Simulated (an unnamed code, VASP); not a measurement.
## RbCl in VASP and in the unnamed code

```
Rb Cl
1.0
     0.00000    3.18854    3.18854
     3.18854    0.00000    3.18854
     3.18854    3.18854    0.00000
Rb Cl
1 1
Direct
  0.00000 0.00000 0.00000
  0.50000 0.50000 0.50000
```

Alike in both runs: functional LDA; k mesh 6 × 6 × 6; occupations gaussian, width 0.02 eV; no spin polarisation.

The unnamed code relaxed the structure, and its values are those at the end. VASP's run is a single point on that final structure, the one shown.

|  | VASP | unnamed code |
| --- | --- | --- |
| version | VASP 6.6.1 | unnamed code |
| potentials or method | VASP PAW LDA potentials, release 64 (Rb_sv, Cl) | scalar-relativistic, plane waves, PAW |
| plane-wave cutoff (eV) | 500 | 420 |
| valence electrons in the cell | 16 | 16 |

```tsv
	VASP	unnamed code	unnamed code less VASP
gap on the k mesh at the Fermi level (eV)	4.86	4.85	-0.006
pressure (GPa)	0.0	0.0	-0.04
```

LDA's correlation is that of Perdew and Zunger in VASP and of Perdew and Wang (1992) in the unnamed code.

Time and hardware:

- unnamed code: 9.7 s of wall time on 1 thread of an AMD EPYC 7R43 (Zen 3), started by `dft run input.yaml --threads 1 --pin off --max-ram 2048MiB --backend cpu --events-out ev --progress --plain --runs-dir out`.

Each run was timed once on a shared host, so it is rough. The unnamed code's time covers its whole relaxation, of 5 steps. The unnamed code was a development build.
